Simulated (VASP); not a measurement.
Input of a VASP 6.6.1 run:

Contents of INCAR:

```
  PREC = Accurate
  ENCUT = 520
  EDIFF = 1E-6
  ISMEAR = -1
  SIGMA = 0.05
  LREAL = F
  LASPH = T
  NELM = 150
  ALGO = Normal
  ISIF = 2
  LWAVE = F
  LCHARG = F
  ISPIN = 2
  MAGMOM = 1.62 1.3 0 0 0 0
  LORBIT = 11
  LMAXMIX = 4
  GGA = PE
  NBANDS = 37
```

Contents of KPOINTS:

```
Automatic mesh
0
Gamma
  6 6 9
```

The input POSCAR:

```
CrO2
1.0
    4.4210000000      0.0000000000      0.0000000000
    0.0000000000      4.4210000000      0.0000000000
    0.0000000000      0.0000000000      2.9170000000
Cr O
2 4
Direct
    0.5000000000      0.5000000000      0.5000000000
    0.0000000000      0.0000000000      0.0000000000
    0.8010000000      0.1990000000      0.5000000000
    0.6990000000      0.6990000000      0.0000000000
    0.1990000000      0.8010000000      0.5000000000
    0.3010000000      0.3010000000      0.0000000000
```

Potentials or basis: VASP PAW PBE potentials, release 64 (Cr_pv, O).

The run is started by

```bash
$ cat potpaw_PBE.64/Cr_pv/POTCAR potpaw_PBE.64/O/POTCAR > POTCAR
$ mpirun -np 1 vasp_std > vasp.out
```

**Question.** What does it give for the site moments?

**Answer.** Cr +2.10; O -0.07 μB.

**Question.** Estimate the pressure.

**Answer.** 3.0 GPa.

**Question.** Estimate the largest force.

**Answer.** 0.262 eV/Å.

**Question.** Predict the band gap on the k mesh.

**Answer.** Zero (filled and empty bands overlap).

Stress tensor (GPa, compression positive):
```
3.31 0.00 0.00
0.00 3.31 0.00
0.00 0.00 2.45
```

Caveat: the cell stands under pressure; semilocal functionals often make such compounds metallic where correlation or magnetic order opens a gap, which also shifts bond lengths; the run started ferromagnetic, and an antiferromagnetic order may lie lower in energy. With open d or f shells a metallic result of PBE can be an artefact of self-interaction; +U or a hybrid may open a gap.

Time and hardware: the PBE single point behind this (6 atoms in its input) took 1.9 min on one MPI rank of Intel Xeon 6975P-C (Granite Rapids). The host was shared with other jobs.
